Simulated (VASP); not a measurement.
# Te2MoPtS2 (an interface model) in VASP: relaxation of the atoms with PBEsol+D4

Aim: the relaxation of the atoms of Te2MoPtS2 (an interface model) with PBEsol+D4.

All numbers are computed with VASP 6.6.1; they aren't measurements. Logs are shortened: lines on timing, memory, paths and dates and some standing lists are left out, and cuts for length are marked.

## Step 1: The cell of the first run

The cell holds layers of an interface, 6 atoms: a = 3.490 Å, b = 3.490 Å, c = 24.280 Å, α = 90.00°, β = 90.00°, γ = 120.00°.

## Step 2: Relaxation of the atoms, PBEsol+D4

File INCAR:

```
SYSTEM = Te2MoPtS2
PREC = Accurate
ENCUT = 450
EDIFF = 1E-7
ISMEAR = 0
SIGMA = 0.04
LREAL = .FALSE.
LASPH = .TRUE.
NELM = 120
ALGO = Normal
ISIF = 2
LWAVE = .FALSE.
LCHARG = .FALSE.
LDIPOL = .TRUE.
IDIPOL = 3
DIPOL = 0.5 0.5 0.512
GGA = PS
IVDW = 13
IBRION = 2
NSW = 90
EDIFFG = -0.006
GGA_COMPAT = .FALSE.
NELMIN = 4
NELMDL = -8
```

File KPOINTS:

```
Automatic mesh
0
G
  12 12 1
  0 0 0
```

File POSCAR:

```
Te2MoPtS2
1.0
    3.4897871780      0.0000000000      0.0000000000
   -1.7448935890      3.0222443288      0.0000000000
    0.0000000000      0.0000000000     24.2800000000
Te Mo S Pt
2 1 2 1
Selective dynamics
Direct
    0.6666670000      0.3333330000      0.3088962109  F F T
    0.6666670000      0.3333330000      0.4579901153  T T T
    0.3333330000      0.6666670000      0.3834431631  T T T
    0.3333330000      0.6666670000      0.5897858320  F F T
    0.0000000000      0.0000000000      0.6911037891  T T T
    0.6666670000      0.3333330000      0.6404448105  T T T
```

Potentials or basis: VASP PAW PBE potentials, release 64 (Te, Mo_sv, S, Pt).

Command:

```sh
$ cat potpaw_PBE.64/Te/POTCAR potpaw_PBE.64/Mo_sv/POTCAR potpaw_PBE.64/S/POTCAR potpaw_PBE.64/Pt/POTCAR > POTCAR
$ mpirun -np 1 vasp_std > vasp.out
```

OUTCAR:

```text
SYSTEM = Te2MoPtS2
   PREC = Accurate
   ENCUT = 450
   EDIFF = 1E-7
   ISMEAR = 0
   LREAL = .FALSE.
   LASPH = .TRUE.
   NELM = 120
   ISIF = 2
   GGA = PS
   IVDW = 13
   IBRION = 2
   NSW = 90
   EDIFFG = -0.006
   NELMIN = 4
   NELMDL = -8

 ion  position               nearest neighbor table
   1  0.667  0.333  0.309-   3 2.71   3 2.71   3 2.71   2 3.62
   2  0.667  0.333  0.458-   3 2.71   3 2.71   3 2.71   1 3.62
   3  0.333  0.667  0.383-   1 2.71   2 2.71   1 2.71   2 2.71   1 2.71   2 2.71
   4  0.333  0.667  0.590-   6 2.36   6 2.36   6 2.36
   5  0.000  0.000  0.691-   6 2.36   6 2.36   6 2.36
   6  0.667  0.333  0.640-   4 2.36   4 2.36   5 2.36   5 2.36   5 2.36   4 2.36

  LATTYP: Found a hexagonal cell.
 ALAT       =     3.4897871780
 C/A-ratio  =     6.9574443258

  Lattice vectors:

 A1 = (   3.4897871780,   0.0000000000,   0.0000000000)
 A2 = (  -1.7448935890,   3.0222443288,   0.0000000000)
 A3 = (   0.0000000000,   0.0000000000,  24.2800000000)

Analysis of symmetry for initial positions (statically):
=====================================================================
 Subroutine PRICEL returns:
 Original cell was already a primitive cell.

 Routine SETGRP: Setting up the symmetry group for a
 hexagonal supercell.

 Subroutine GETGRP returns: Found  6 space group operations
 (whereof  6 operations were pure point group operations)
 out of a pool of 24 trial point group operations.

The static configuration has the point symmetry C_3v.

Analysis of symmetry for dynamics (positions and initial velocities):
=====================================================================
 Subroutine PRICEL returns:
 Original cell was already a primitive cell.

 Routine SETGRP: Setting up the symmetry group for a
 hexagonal supercell.

 Subroutine GETGRP returns: Found  6 space group operations
 (whereof  6 operations were pure point group operations)
 out of a pool of 24 trial point group operations.

The dynamic configuration has the point symmetry C_3v.

Analysis of constrained symmetry for selective dynamics:
=====================================================================
 Subroutine PRICEL returns:
 Original cell was already a primitive cell.

 Routine SETGRP: Setting up the symmetry group for a
 hexagonal supercell.

[... 119 lines left out ...]
   EMIN   =  10.00;   EMAX   =-10.00  energy-range for DOS
   EFERMI =   0.00;   METHOD = LEGACY
   ISMEAR =     0;   SIGMA  =   0.04  broadening in eV -4-tet -1-fermi 0-gaus
   EFERMI_NEDOS =   21; number of points for ismear=-14 and -15
   IALGO  =     38    algorithm
   IMIX   =      4    mixing-type and parameters
     AMIX     =   0.40;   BMIX     =  1.00
     AMIX_MAG =   1.60;   BMIX_MAG =  1.00
  volume/ion in A,a.u.               =      42.68       288.02
  Fermi-wavevector in a.u.,A,eV,Ry     =   0.936906  1.770496 11.943105  0.877793
  Thomas-Fermi vector in A             =   2.063963
   LORBIT       =      0    0 simple, 1 ext, 2 COOP (PROOUT), +10 PAW based schemes
   GGA     = PS    functional components
   LHFCALC =     F    Hartree Fock is set to
   AEXX    =    0.0000 exact exchange contribution
   IVDW    =    13    specifies the selected vdW correction
   LEPSILON=     F    determine dielectric tensor
   LRPA    =     F    only Hartree local field effects (RPA)
 conjugate gradient relaxation of ions
 non-spin polarized calculation
 Gauss-broadening in eV      SIGMA  =   0.04
  energy-cutoff  :      450.00
  volume of cell :      256.08
 maximum number of plane-waves:      5622
   NGX = 13   NGY = 13   NGZ = 83

 dipolmoment           0.000000      0.000000     -0.002496 electrons x Angstroem

--------------------------------------- Ionic step        1  -------------------------------------------

 number of electron      48.0000003 magnetization

 Free energy of the ion-electron system (eV)
  ---------------------------------------------------
  ext. energy  EPLUGINS =         0.00000000
  ---------------------------------------------------
  free energy    TOTEN  =       -36.59524816 eV

  energy without entropy =      -36.59524816  energy(sigma->0) =      -36.59524816

------------------------ aborting loop because EDIFF is reached ----------------------------------------

  DFT-D4 for vdW energy calculation

  Edisp (eV):   -1.40526
[... 117 lines left out ...]
  FREE ENERGIE OF THE ION-ELECTRON SYSTEM (eV)
  ---------------------------------------------------
  free  energy   TOTEN  =       -38.0039274100 eV

  energy  without entropy=      -38.0039274100  energy(sigma->0) =      -38.00392741

[... ionic steps 4 to 30 ...]

--------------------------------------- Ionic step       31  -------------------------------------------

 number of electron      48.0000009 magnetization

------------------------ aborting loop because EDIFF is reached ----------------------------------------
[... 83 lines left out ...]
--------------------------------------- Ionic step       33  -------------------------------------------

 number of electron      48.0000009 magnetization

 dipolmoment           0.000000      0.000000      0.019936 electrons x Angstroem

 Free energy of the ion-electron system (eV)
  ---------------------------------------------------
  ext. energy  EPLUGINS =         0.00000000
  ---------------------------------------------------
  free energy    TOTEN  =       -36.58171352 eV

  energy without entropy =      -36.58171352  energy(sigma->0) =      -36.58171352

 E-fermi :   1.4503     XC(G=0):  -5.7862

 val. band max:        1.1996222419   @ k =   0.3333   0.3333   0.0000
 cond. band min:       1.9376016260   @ k =   0.2500   0.2500   0.0000
 fundamental gap:      0.7379793841
 Fermi energy:         1.4502773397

 k-point     1 :       0.0000    0.0000    0.0000
  band No.  band energies     occupation
      1     -59.2819      2.00000
      2     -33.4952      2.00000
      3     -33.3458      2.00000
      4     -33.3458      2.00000
      5     -14.1694      2.00000
      6     -11.9225      2.00000
[... 578 lines left out ...]
     27       2.4807      0.00000
     28       3.2401      0.00000

------------------------ aborting loop because EDIFF is reached ----------------------------------------

 vacuum level on the upper side and lower side of the slab       (xc-potential included)         0.061        -0.288

  DFT-D4 for vdW energy calculation

  Edisp (eV):   -1.44010

  FORCE on cell =-STRESS in cart. coord.  units (eV):
  Direction    XX          YY          ZZ          XY          YZ          ZX
  --------------------------------------------------------------------------------------
  -------------------------------------------------------------------------------------
  Total      -0.06077    -0.06077    -0.03319     0.00000     0.00000    -0.00000
  in kB      -0.38023    -0.38023    -0.20768     0.00000     0.00000    -0.00000
  external pressure =       -0.32 kB  Pullay stress =        0.00 kB
[... 21 lines left out ...]
  FREE ENERGIE OF THE ION-ELECTRON SYSTEM (eV)
  ---------------------------------------------------
  free  energy   TOTEN  =       -38.0218169486 eV

  energy  without entropy=      -38.0218169486  energy(sigma->0) =      -38.02181695

 reached required accuracy - stopping structural energy minimisation

 vacuum level on the upper side and lower side of the slab         6.422         6.065
```

CONTCAR:

```text
Te2MoPtS2
   1.00000000000000
     3.4897871779999998    0.0000000000000000    0.0000000000000000
    -1.7448935889999999    3.0222443287999998    0.0000000000000000
     0.0000000000000000    0.0000000000000000   24.2800000000000011
  Te              Mo              S               Pt
     2     1     2     1
Selective dynamics
Direct
     0.6666669999999968    0.3333330000000032    0.3146034532597806   F   F   T
     0.6666669999999968    0.3333330000000032    0.4630645888480959   T   T   T
     0.3333330000000032    0.6666669999999968    0.3887197190312807   T   T   T
     0.3333330000000032    0.6666669999999968    0.5839878843492603   F   F   T
     0.0000000000000000    0.0000000000000000    0.6862233837469229   T   T   T
     0.6666669999999968    0.3333330000000032    0.6350648916646532   T   T   T

  0.00000000E+00  0.00000000E+00  0.00000000E+00
  0.00000000E+00  0.00000000E+00  0.00000000E+00
  0.00000000E+00  0.00000000E+00  0.00000000E+00
  0.00000000E+00  0.00000000E+00  0.00000000E+00
  0.00000000E+00  0.00000000E+00  0.00000000E+00
  0.00000000E+00  0.00000000E+00  0.00000000E+00
```

Wall time 68 min (1 thread of Intel Xeon 8259CL, shared host); peak memory 0.4 GiB.

Results:

```yaml
Free_energy: -38.0218 eV
Energy_gained_by_relaxing: 3.6 meV/atom
Ionic_steps: 33
Band_gap_on_the_k_mesh: 0.74 eV (least direct gap 0.98 eV)
Dispersion_energy_per_atom: -0.240 eV
```

The path:
```
step  energy change (eV)  largest force on free atoms (eV/Å)  pressure (GPa)
   1              0.0000                              0.2169           -0.11
   2             -0.0030                              0.1046           -0.23
   3             -0.0034                              0.1181           -0.28
   4             -0.0041                              0.0667           -0.30
   5             -0.0041                              0.0829           -0.31
   6             -0.0047                              0.0802           -0.31
   7             -0.0064                              0.0724           -0.31
   8             -0.0096                              0.0762           -0.31
   9             -0.0146                              0.1060           -0.30
  10             -0.0185                              0.2255           -0.26
  11             -0.0192                              0.2009           -0.24
  12             -0.0201                              0.1558           -0.19
  13             -0.0204                              0.0847           -0.10
  14             -0.0205                              0.1014           -0.14
  15             -0.0208                              0.0853           -0.12
  16             -0.0211                              0.0359           -0.05
  17             -0.0212                              0.0394           -0.02
  18             -0.0212                              0.0109           -0.01
  19             -0.0212                              0.0112           -0.01
  20             -0.0212                              0.0111           -0.01
  21             -0.0212                              0.0081           -0.01
  22             -0.0212                              0.0106           -0.03
  23             -0.0212                              0.0226           -0.05
  24             -0.0212                              0.0141           -0.03
  25             -0.0213                              0.0124           -0.03
  26             -0.0213                              0.0098           -0.04
  27             -0.0213                              0.0188           -0.05
  28             -0.0213                              0.0183           -0.04
  29             -0.0213                              0.0164           -0.04
  30             -0.0213                              0.0131           -0.04
  31             -0.0213                              0.0158           -0.03
  32             -0.0213                              0.0067           -0.03
  33             -0.0213                              0.0052           -0.03
```

Final structure:
```
Te Mo S Pt
1.0
     3.48979    0.00000    0.00000
    -1.74489    3.02224    0.00000
     0.00000    0.00000   24.28000
Te Mo S Pt
2 1 2 1
Cartesian
  1.7449 1.0074 7.6386
  1.7449 1.0074 11.2432
  0.0000 2.0148 9.4381
  0.0000 2.0148 14.1792
  0.0000 0.0000 16.6615
  1.7449 1.0074 15.4194
```

Caveat: the PAW data sets were made with another functional, which shifts forces and pressure a little; spin-orbit coupling is left out, which moves the levels of the heavy elements.
